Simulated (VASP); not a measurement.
# GaSbH2 in VASP: notebook

The runs below take GaSbH2 through single point, with PBE+D3(BJ).

All numbers are computed with VASP 6.6.1; they aren't measurements. Logs are shortened: lines on timing, memory, paths and dates and some standing lists are left out, and cuts for length are marked.

## (1) The cell of the first run

The cell holds a slab with vacuum, 4 atoms: a = 4.349 Å, b = 4.349 Å, c = 18.705 Å, α = 90.00°, β = 90.00°, γ = 120.00°.

## (2) Single point, PBE+D3(BJ)

File INCAR:

```
SYSTEM = GaSbH2
PREC = Accurate
ENCUT = 400
EDIFF = 1E-6
ISMEAR = 0
SIGMA = 0.05
LREAL = .False.
LASPH = .True.
NELM = 120
ALGO = Normal
ISIF = 2
LWAVE = .False.
LCHARG = .False.
LDIPOL = .True.
IDIPOL = 3
DIPOL = 0.5 0.5 0.297
GGA = PE
IVDW = 12
NBANDS = 18
GGA_COMPAT = .False.
NELMDL = -8
```

File KPOINTS:

```
Automatic mesh
0
Gamma
  6 6 1
  0 0 0
```

File POSCAR:

```
GaSbH2
1.0
    4.3491655207      0.0000000000      0.0000000000
   -2.1745827604      3.7664878262      0.0000000000
    0.0000000000      0.0000000000     18.7051453226
Ga Sb H
1 1 2
Direct
    0.3333333333      0.6666666667      0.2515428371
    0.6666666667      0.3333333333      0.2138449037
    0.1535913633      0.5767962941      0.3611383502
   -0.1535913633      0.4232037059      0.3611383502
```

Potentials or basis: VASP PAW PBE potentials, release 64 (Ga_d, Sb, H).

Started as:

```
cat potpaw_PBE.64/Ga_d/POTCAR potpaw_PBE.64/Sb/POTCAR potpaw_PBE.64/H/POTCAR > POTCAR
mpirun -np 1 vasp_std > vasp.out
```

OUTCAR:

```text
SYSTEM = GaSbH2
   PREC = Accurate
   ENCUT = 400
   EDIFF = 1E-6
   ISMEAR = 0
   LREAL = .False.
   LASPH = .True.
   NELM = 120
   ISIF = 2
   GGA = PE
   IVDW = 12
   NELMDL = -8
 IVDW          = 12

 ion  position               nearest neighbor table
   1  0.333  0.667  0.252-   2 2.61   2 2.61   2 2.61
   2  0.667  0.333  0.214-   1 2.61   1 2.61   1 2.61
   3  0.154  0.577  0.361-
   4  0.846  0.423  0.361-

  LATTYP: Found a hexagonal cell.
 ALAT       =     4.3491655207
 C/A-ratio  =     4.3008584598

  Lattice vectors:

 A1 = (   4.3491655207,   0.0000000000,   0.0000000000)
 A2 = (  -2.1745827604,   3.7664878262,   0.0000000000)
 A3 = (   0.0000000000,   0.0000000000,  18.7051453226)

Analysis of symmetry for initial positions (statically):
=====================================================================
 Subroutine PRICEL returns:
 Original cell was already a primitive cell.

 Routine SETGRP: Setting up the symmetry group for a
 hexagonal supercell.

 Subroutine GETGRP returns: Found  2 space group operations
 (whereof  2 operations were pure point group operations)
 out of a pool of 24 trial point group operations.

The static configuration has the point symmetry C_1h.

Analysis of symmetry for dynamics (positions and initial velocities):
=====================================================================
 Subroutine PRICEL returns:
 Original cell was already a primitive cell.

 Routine SETGRP: Setting up the symmetry group for a
 hexagonal supercell.

 Subroutine GETGRP returns: Found  2 space group operations
 (whereof  2 operations were pure point group operations)
 out of a pool of 24 trial point group operations.

The dynamic configuration has the point symmetry C_1h.

 Subroutine INISYM returns: Found  2 space group operations
 (whereof  2 operations are pure point group operations),
 and found     1 'primitive' translations

----------------------------------------------------------------------------------------

                                     Primitive cell

  volume of cell :     306.4105

  direct lattice vectors                    reciprocal lattice vectors
     4.349165521  0.000000000  0.000000000     0.229929166  0.132749666  0.000000000
    -2.174582760  3.766487826  0.000000000     0.000000000  0.265499332  0.000000000
[... 83 lines left out ...]
   ISIF   =      2    stress and relaxation
   ISYM   =      2    0-nonsym 1-usesym 2-fastsym
   POTIM  = 0.5000    time-step for ionic-motion
   TEBEG  =    0.0;   TEEND  =   0.0 temperature during run
   PSTRESS=    0.0 pullay stress
   NELECT =      20.0000    total number of electrons
   NUPDOWN=      -1.0000    fix difference up-down
   EMIN   =  10.00;   EMAX   =-10.00  energy-range for DOS
   EFERMI =   0.00;   METHOD = LEGACY
   ISMEAR =     0;   SIGMA  =   0.05  broadening in eV -4-tet -1-fermi 0-gaus
   EFERMI_NEDOS =   21; number of points for ismear=-14 and -15
   IALGO  =     38    algorithm
   IMIX   =      4    mixing-type and parameters
     AMIX     =   0.40;   BMIX     =  1.00
     AMIX_MAG =   1.60;   BMIX_MAG =  1.00
  volume/ion in A,a.u.               =      76.60       516.94
  Fermi-wavevector in a.u.,A,eV,Ry     =   0.659149  1.245611  5.911425  0.434477
  Thomas-Fermi vector in A             =   1.731194
   LORBIT       =      0    0 simple, 1 ext, 2 COOP (PROOUT), +10 PAW based schemes
   GGA     = PE    functional components
   LHFCALC =     F    Hartree Fock is set to
   AEXX    =    0.0000 exact exchange contribution
   IVDW    =    12    specifies the selected vdW correction
   LEPSILON=     F    determine dielectric tensor
   LRPA    =     F    only Hartree local field effects (RPA)
 non-spin polarized calculation
 Gauss-broadening in eV      SIGMA  =   0.05
  energy-cutoff  :      400.00
  volume of cell :      306.41
 maximum number of plane-waves:      5595
   NGX = 15   NGY = 15   NGZ = 61

 dipolmoment           0.000000      0.000000      0.000014 electrons x Angstroem

 number of electron      19.9999995 magnetization

 dipolmoment           0.000000      0.000000     -0.045656 electrons x Angstroem

 Free energy of the ion-electron system (eV)
  ---------------------------------------------------
  ext. energy  EPLUGINS =         0.00000000
  ---------------------------------------------------
  free energy    TOTEN  =       -11.74245912 eV

  energy without entropy =      -11.74245912  energy(sigma->0) =      -11.74245912

 E-fermi :  -2.8401     XC(G=0):  -2.7610

 val. band max:       -3.1160936838   @ k =   0.0000   0.0000   0.0000
 cond. band min:      -2.5217498364   @ k =   0.0000   0.5000   0.0000
 fundamental gap:      0.5943438475
 Fermi energy:        -2.8401478352

 k-point     1 :       0.0000    0.0000    0.0000
  band No.  band energies     occupation
      1     -17.7406      2.00000
      2     -17.6902      2.00000
      3     -17.6746      2.00000
      4     -17.6304      2.00000
      5     -17.6100      2.00000
      6     -13.1649      2.00000
[... 250 lines left out ...]
      5     -17.6010      2.00000
      6     -11.3645      2.00000
[... 10 lines left out ...]
     17       4.3642      0.00000
     18       4.5356      0.00000

------------------------ aborting loop because EDIFF is reached ----------------------------------------

 vacuum level on the upper side and lower side of the slab       (xc-potential included)        -0.353         0.146

 Edisp (eV)   -0.41974

 E8    (eV) :    -0.1837

  FORCE on cell =-STRESS in cart. coord.  units (eV):
  Direction    XX          YY          ZZ          XY          YZ          ZX
  --------------------------------------------------------------------------------------
  -------------------------------------------------------------------------------------
  Total      -3.26229    -1.28827     0.94428    -1.70955     0.56236     0.97404
  in kB     -17.05805    -6.73619     4.93753    -8.93900     2.94052     5.09313
  external pressure =       -6.29 kB  Pullay stress =        0.00 kB

 VOLUME and BASIS-vectors are now :
 -----------------------------------------------------------------------------
  energy-cutoff  :      400.00
  volume of cell :      306.41
      direct lattice vectors                 reciprocal lattice vectors
     4.349165521  0.000000000  0.000000000     0.229929166  0.132749666  0.000000000
    -2.174582760  3.766487826  0.000000000     0.000000000  0.265499332  0.000000000
     0.000000000  0.000000000 18.705145323     0.000000000  0.000000000  0.053461226

 POSITION                                       TOTAL-FORCE (eV/Angst)
 -----------------------------------------------------------------------------------
     -0.00000      2.51099      4.70515         0.130176      0.075157      0.086139
      2.17458      1.25550      4.00000        -0.450484     -0.260087     -0.459632
     -0.58630      2.17250      6.75515        -3.084546     -1.780864      0.396637
      2.76088      1.59399      6.75515         3.404854      1.965793     -0.023144
 -----------------------------------------------------------------------------------
    total drift:                               -0.000074     -0.000078      0.000549

  FREE ENERGIE OF THE ION-ELECTRON SYSTEM (eV)
  ---------------------------------------------------
  free  energy   TOTEN  =       -12.1621954267 eV

  energy  without entropy=      -12.1621954267  energy(sigma->0) =      -12.16219543

 vacuum level on the upper side and lower side of the slab         1.630         2.105
```

OSZICAR:

```text
N       E                     dE             d eps       ncg     rms          rms(c)
DAV:   1     0.726927146240E+02    0.72693E+02   -0.70282E+03   532   0.687E+02
DAV:   2    -0.603277496799E+01   -0.78725E+02   -0.77191E+02   586   0.161E+02
DAV:   3    -0.118311051151E+02   -0.57983E+01   -0.57789E+01   610   0.498E+01
[... 16 lines left out ...]
DAV:  20    -0.117424241364E+02   -0.24201E-04   -0.26018E-06   498   0.459E-03    0.869E-04
DAV:  21    -0.117424440930E+02   -0.19957E-04   -0.78117E-07   418   0.262E-03    0.398E-04
DAV:  22    -0.117424527144E+02   -0.86214E-05   -0.29989E-07   448   0.141E-03    0.240E-04
DAV:  23    -0.117424583362E+02   -0.56218E-05   -0.35686E-07   390   0.135E-03    0.183E-04
DAV:  24    -0.117424591159E+02   -0.77968E-06   -0.37340E-08   440   0.831E-04
   1 F= -.12162195E+02 E0= -.12162195E+02  d E =-.503629E-16
```

stdout:

```text
POSCAR found type information on POSCAR GaSbH
 POSCAR found :  3 types and       4 ions
 scaLAPACK will be used
 LDA part: xc-table for (Slater+PW92), standard interpolation
 POSCAR, INCAR and KPOINTS ok, starting setup
 FFT: planning ... GRIDC
 FFT: planning ... GRID_SOFT
 FFT: planning ... GRID
 WAVECAR not read
 entering main loop
```

Run time: 59 s. Hardware: 1 thread of AMD EPYC 7R13 (Zen 3), shared host; peak memory 0.29 GiB.

Results:

| Quantity | Value |
| --- | --- |
| Free energy | -12.1622 eV |
| Largest force | 3.932 eV/Å |
| Band gap on the k mesh | 0.59 eV, indirect (least direct gap 0.63 eV) |
| Dispersion energy per atom | -0.105 eV |

Forces in eV/Å, atoms in the order of the input:
```
Ga   0.130  0.075  0.086
Sb  -0.450 -0.260 -0.460
H   -3.085 -1.781  0.397
H    3.405  1.966 -0.023
```

Levels at points of the mesh, in eV from the valence-band top:
```
           k point  band 6  band 7  band 8  band 9  band 10  band 11  band 12  band 13  band 14  band 15
(0.00, 0.00, 0.00)  -10.05   -5.47   -1.59   -0.03     0.00     0.63     3.33     4.05     4.10     4.36
(0.50, 0.00, 0.00)   -8.52   -6.36   -4.18   -1.38    -1.09     1.51     1.92     3.82     6.42     6.47
(0.00, 0.50, 0.00)   -8.60   -6.09   -4.60   -1.35    -0.08     0.59     2.24     4.18     5.70     6.27
```

Caveat: spin-orbit coupling is left out, which moves the levels of the heavy elements.

[end of part 1 of 2]
